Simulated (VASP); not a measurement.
# LaBi (Fm-3m) in VASP: a series of runs, part 2 of 2

VASP 6.6.1.

## Step 3: Relaxation of cell and atoms, LDA, target pressure 2 GPa, at which the enthalpy is minimised

This run uses another cell than the first one, of 35.37 Å³/atom.

INCAR

```
PREC = Accurate
ENCUT = 500
EDIFF = 1E-7
ISMEAR = 1
SIGMA = 0.05
LREAL = False
LASPH = True
NELM = 200
ALGO = Normal
ISIF = 3
LWAVE = False
LCHARG = False
IBRION = 2
NSW = 80
EDIFFG = -0.01
PSTRESS = 20.0
GGA_COMPAT = False
NELMIN = 4
LMAXMIX = 6
```

KPOINTS

```
regular mesh
0
Gamma
  7 7 7
```

POSCAR

```
LaBi
1.0
    0.0000000000      3.2825000000      3.2825000000
    3.2825000000      0.0000000000      3.2825000000
    3.2825000000      3.2825000000      0.0000000000
La Bi
1 1
Direct
    0.0000000000      0.0000000000      0.0000000000
    0.5000000000      0.5000000000      0.5000000000
```

Potentials or basis: VASP PAW LDA potentials, release 64 (La, Bi_d).

On the command line:

```
$ cat potpaw_LDA.64/La/POTCAR potpaw_LDA.64/Bi_d/POTCAR > POTCAR
$ mpirun -np 1 vasp_std > vasp.out
```

OUTCAR:

```text
PREC = Accurate
   ENCUT = 500
   EDIFF = 1E-7
   ISMEAR = 1
   LREAL = False
   LASPH = True
   NELM = 200
   ISIF = 3
   IBRION = 2
   NSW = 80
   EDIFFG = -0.01
   PSTRESS = 20.0
   NELMIN = 4

 ion  position               nearest neighbor table
   1  0.000  0.000  0.000-   2 3.28   2 3.28   2 3.28   2 3.28   2 3.28   2 3.28
   2  0.500  0.500  0.500-   1 3.28   1 3.28   1 3.28   1 3.28   1 3.28   1 3.28

  LATTYP: Found a face centered cubic cell.
 ALAT       =     6.5650000000

  Lattice vectors:

 A1 = (   0.0000000000,   3.2825000000,   3.2825000000)
 A2 = (   3.2825000000,   0.0000000000,   3.2825000000)
 A3 = (   3.2825000000,   3.2825000000,   0.0000000000)

Analysis of symmetry for initial positions (statically):
=====================================================================
 Subroutine PRICEL returns:
 Original cell was already a primitive cell.

 Routine SETGRP: Setting up the symmetry group for a
 face centered cubic supercell.

 Subroutine GETGRP returns: Found 48 space group operations
 (whereof 48 operations were pure point group operations)
 out of a pool of 48 trial point group operations.

The static configuration has the point symmetry O_h .

Analysis of symmetry for dynamics (positions and initial velocities):
=====================================================================
 Subroutine PRICEL returns:
 Original cell was already a primitive cell.

 Routine SETGRP: Setting up the symmetry group for a
 face centered cubic supercell.

 Subroutine GETGRP returns: Found 48 space group operations
 (whereof 48 operations were pure point group operations)
 out of a pool of 48 trial point group operations.

The dynamic configuration has the point symmetry O_h .

 Subroutine INISYM returns: Found 48 space group operations
 (whereof 48 operations are pure point group operations),
 and found     1 'primitive' translations

----------------------------------------------------------------------------------------

                                     Primitive cell

  volume of cell :      70.7366

  direct lattice vectors                    reciprocal lattice vectors
     0.000000000  3.282500000  3.282500000    -0.152322925  0.152322925  0.152322925
     3.282500000  0.000000000  3.282500000     0.152322925 -0.152322925  0.152322925
     3.282500000  3.282500000  0.000000000     0.152322925  0.152322925 -0.152322925

  length of vectors
     4.642156018  4.642156018  4.642156018     0.263831045  0.263831045  0.263831045

  position of ions in fractional coordinates (direct lattice)
     0.000000000  0.000000000  0.000000000
     0.500000000  0.500000000  0.500000000

  ion indices of the primitive-cell ions
   primitive index   ion index
                 1           1
                 2           2

----------------------------------------------------------------------------------------

 KPOINTS: regular mesh

Automatic generation of k-mesh.
 Grid dimensions read from file:
 generate k-points for:    7    7    7

 Generating k-lattice:

  Cartesian coordinates                     Fractional coordinates (reciprocal lattice)
    -0.021760418  0.021760418  0.021760418     0.142857143  0.000000000  0.000000000
     0.021760418 -0.021760418  0.021760418     0.000000000  0.142857143  0.000000000
     0.021760418  0.021760418 -0.021760418     0.000000000  0.000000000  0.142857143

  Length of vectors
     0.037690149  0.037690149  0.037690149

  Shift w.r.t. Gamma in fractional coordinates (k-lattice)
     0.000000000  0.000000000  0.000000000

 Subroutine IBZKPT returns following result:
 ===========================================

 Found     20 irreducible k-points:

 Following reciprocal coordinates:
            Coordinates               Weight
  0.000000  0.000000  0.000000      1.000000
  0.142857  0.000000  0.000000      8.000000
  0.285714  0.000000  0.000000      8.000000
  0.428571  0.000000  0.000000      8.000000
  0.142857  0.142857  0.000000      6.000000
  0.285714  0.142857  0.000000     24.000000
[... 12 lines left out ...]
 -0.428571  0.428571  0.142857     24.000000
 -0.285714  0.428571  0.142857     24.000000
   k-points           NKPTS =     20   k-points in BZ     NKDIM =     20   number of bands    NBANDS=     17
   number of dos      NEDOS =    301   number of ions     NIONS =      2
   total plane-waves  NPLWV =  46656
   dimension x,y,z NGX =    36 NGY =   36 NGZ =   36
   dimension x,y,z NGXF=    72 NGYF=   72 NGZF=   72
   ions per type =               1   1
   NGX,Y,Z   is equivalent  to a cutoff of  12.89, 12.89, 12.89 a.u.
   NGXF,Y,Z  is equivalent  to a cutoff of  25.78, 25.78, 25.78 a.u.
 SYSTEM =  unknown system
   PREC   = accura    normal or accurate (medium, high low for compatibility)
   ISTART =      0    job   : 0-new  1-cont  2-samecut
   ICHARG =      2    charge: 1-file 2-atom 10-const
   ISPIN  =      1    spin polarized calculation?
   LNONCOLLINEAR =      F non collinear calculations
   LSORBIT =      F    spin-orbit coupling
   LASPH  =      T    aspherical Exc in radial PAW
   ENCUT  =  500.0 eV  36.75 Ry    6.06 a.u.   8.46  8.46  8.46*2*pi/ulx,y,z
   NELM   =    200;   NELMIN=  4; NELMDL= -5     # of ELM steps
   EDIFF  = 0.1E-06   stopping-criterion for ELM
   LREAL  =      F    real-space projection
   EDIFFG = -.1E-01   stopping-criterion for IOM
   NSW    =     80    number of steps for IOM
   IBRION =      2    ionic relax: 0-MD 1-quasi-New 2-CG
   NFREE  =      1    steps in history (QN), initial steepest desc. (CG)
   ISIF   =      3    stress and relaxation
   ISYM   =      2    0-nonsym 1-usesym 2-fastsym
   POTIM  = 0.5000    time-step for ionic-motion
   TEBEG  =    0.0;   TEEND  =   0.0 temperature during run
   PSTRESS=   20.0 pullay stress
   NELECT =      26.0000    total number of electrons
   NUPDOWN=      -1.0000    fix difference up-down
   EMIN   =  10.00;   EMAX   =-10.00  energy-range for DOS
   EFERMI =   0.00;   METHOD = LEGACY
   ISMEAR =     1;   SIGMA  =   0.05  broadening in eV -4-tet -1-fermi 0-gaus
   EFERMI_NEDOS =   21; number of points for ismear=-14 and -15
   IALGO  =     38    algorithm
   IMIX   =      4    mixing-type and parameters
     AMIX     =   0.40;   BMIX     =  1.00
     AMIX_MAG =   1.60;   BMIX_MAG =  1.00
  volume/ion in A,a.u.               =      35.37       238.68
  Fermi-wavevector in a.u.,A,eV,Ry     =   1.172694  2.216070 18.710871  1.375210
  Thomas-Fermi vector in A             =   2.309118
   LORBIT       =      0    0 simple, 1 ext, 2 COOP (PROOUT), +10 PAW based schemes
   GGA     = CA    functional components
   LHFCALC =     F    Hartree Fock is set to
   AEXX    =    0.0000 exact exchange contribution
   IVDW    =     0    specifies the selected vdW correction
   LEPSILON=     F    determine dielectric tensor
   LRPA    =     F    only Hartree local field effects (RPA)
 conjugate gradient relaxation of ions
 non-spin polarized calculation
 Methfessel and Paxton  Order N= 1 SIGMA  =   0.05
  energy-cutoff  :      500.00
  volume of cell :       70.74
 maximum number of plane-waves:      1823
 NGX is ok and might be reduce to    36

--------------------------------------- Ionic step        1  -------------------------------------------

 number of electron      25.9999996 magnetization

 Free energy of the ion-electron system (eV)
  ---------------------------------------------------
  ext. energy  EPLUGINS =         0.00000000
  ---------------------------------------------------
  free energy    TOTEN  =       -12.28379924 eV

  energy without entropy =      -12.28347553  energy(sigma->0) =      -12.28369133

 E-fermi :   6.6118     XC(G=0):  -9.8148

 val. band max:        6.5965733528   @ k =   0.1429   0.1429   0.0000
 cond. band min:       6.8755906279   @ k =   0.2857   0.2857   0.0000
 fundamental gap:      0.2790172751
 Fermi energy:         6.6117538959

 k-point     1 :       0.0000    0.0000    0.0000
  band No.  band energies     occupation
      1     -25.8493      2.00000
      2     -14.9204      2.00000
      3     -14.9204      2.00000
      4     -14.8663      2.00000
      5     -14.8663      2.00000
      6     -14.8663      2.00000
[... 9 lines left out ...]
     16       7.9335      0.00000
     17       8.3714      0.00000
[... 445 lines left out ...]
  FREE ENERGIE OF THE ION-ELECTRON SYSTEM (eV)
  ---------------------------------------------------
  free  energy   TOTEN  =       -12.1954540532 eV

  energy  without entropy=      -12.1952336676  energy(sigma->0) =      -12.19538059

  enthalpy is  TOTEN    =       -11.4079851614 eV   P V=        0.7874688918

--------------------------------------- Ionic step        3  -------------------------------------------

 number of electron      26.0000003 magnetization

 Free energy of the ion-electron system (eV)
  ---------------------------------------------------
  ext. energy  EPLUGINS =         0.00000000
  ---------------------------------------------------
  free energy    TOTEN  =       -12.28031045 eV

  energy without entropy =      -12.27995069  energy(sigma->0) =      -12.28019053

 E-fermi :   7.2292     XC(G=0): -10.0814

 val. band max:        7.2136235363   @ k =   0.1429   0.1429   0.0000
 cond. band min:       7.4000596003   @ k =   0.2857   0.2857   0.0000
 fundamental gap:      0.1864360640
 Fermi energy:         7.2291934152

 k-point     1 :       0.0000    0.0000    0.0000
  band No.  band energies     occupation
      1     -25.0647      2.00000
      2     -14.3723      2.00000
      3     -14.3723      2.00000
      4     -14.3089      2.00000
      5     -14.3089      2.00000
      6     -14.3089      2.00000
[... 9 lines left out ...]
     16       8.5450      0.00000
     17       9.1218      0.00000
[... 400 lines left out ...]
 POSITION                                       TOTAL-FORCE (eV/Angst)
 -----------------------------------------------------------------------------------
      0.00000      0.00000      0.00000         0.000000     -0.000000     -0.000000
      3.21721      3.21721      3.21721         0.000000      0.000000      0.000000
 -----------------------------------------------------------------------------------
    total drift:                                0.000000      0.000000      0.000000

  FREE ENERGIE OF THE ION-ELECTRON SYSTEM (eV)
  ---------------------------------------------------
  free  energy   TOTEN  =       -12.2803104504 eV

  energy  without entropy=      -12.2799506853  energy(sigma->0) =      -12.28019053

  enthalpy is  TOTEN    =       -11.4489537459 eV   P V=        0.8313567045

 reached required accuracy - stopping structural energy minimisation
```

OSZICAR:

```text
N       E                     dE             d eps       ncg     rms          rms(c)
DAV:   1     0.264598796698E+03    0.26460E+03   -0.11240E+04   688   0.209E+03
DAV:   2     0.143596181767E+02   -0.25024E+03   -0.24771E+03   976   0.392E+02
DAV:   3    -0.110705545252E+02   -0.25430E+02   -0.25084E+02   976   0.171E+02
[... 28 lines left out ...]
DAV:   5    -0.122802210853E+02    0.99868E-04   -0.17866E-03  1179   0.321E-01    0.102E-01
DAV:   6    -0.122803007258E+02   -0.79640E-04   -0.88362E-04  1223   0.245E-01    0.208E-02
DAV:   7    -0.122803097417E+02   -0.90160E-05   -0.13343E-04  1176   0.979E-02    0.377E-03
DAV:   8    -0.122803104347E+02   -0.69295E-06   -0.79244E-06  1224   0.302E-02    0.247E-03
DAV:   9    -0.122803104504E+02   -0.15721E-07   -0.83869E-07  1016   0.102E-02
   3 F= -.11448954E+02 E0= -.11448834E+02  d E =-.481604E-01
```

CONTCAR:

```text
LaBi
   1.00000000000000
    -0.0000000000000000    3.2172094191278835    3.2172094191278835
     3.2172094191278835    0.0000000000000000    3.2172094191278835
     3.2172094191278835    3.2172094191278835    0.0000000000000000
  La              Bi
     1     1
Direct
     0.0000000000000000    0.0000000000000000    0.0000000000000000
     0.5000000000000000    0.5000000000000000    0.5000000000000000

  0.00000000E+00  0.00000000E+00  0.00000000E+00
  0.00000000E+00  0.00000000E+00  0.00000000E+00
```

It took 1.8 min on 1 thread of Intel Xeon 8259CL, shared host; peak memory 0.2 GiB.

What came out:

| Quantity | Value |
| --- | --- |
| Free energy | -12.2803 eV |
| Relaxed volume | 33.30 Å³/atom |
| Relaxed cell | a = 4.550 Å, b = 4.550 Å, c = 4.550 Å, α = 60.00°, β = 60.00°, γ = 60.00° |
| Space group after relaxing (to 0.1 Å) | Fm-3m (No. 225) |
| Energy change on relaxing (the run minimises the enthalpy) | +1.7 meV/atom |
| Ionic steps | 3 |
| Pressure after relaxing | 2.0 GPa |
| Band gap on the k mesh | zero (bands 13 and 14 overlap by 0.51 eV) |

The path:
```tsv
step	energy change (eV)	largest force (eV/Å)	pressure (GPa)	volume (Å³)
1	0.0000	0.0000	-1.52	70.74
2	0.0883	0.0000	5.95	63.08
3	0.0035	0.0000	1.96	66.60
```

Final structure:
```
La Bi
1.0
     0.00000    3.21721    3.21721
     3.21721    0.00000    3.21721
     3.21721    3.21721    0.00000
La Bi
1 1
Direct
  0.00000 0.00000 0.00000
  0.50000 0.50000 0.50000
```

Caveat: the cell is relaxed towards a set pressure, so the run minimises the enthalpy, not the energy; spin-orbit coupling is left out, which moves the levels of the heavy elements. Zero-point motion and thermal expansion aren't in these numbers.

The gap in the log of VASP goes by the Fermi energy; the results here count the filled bands.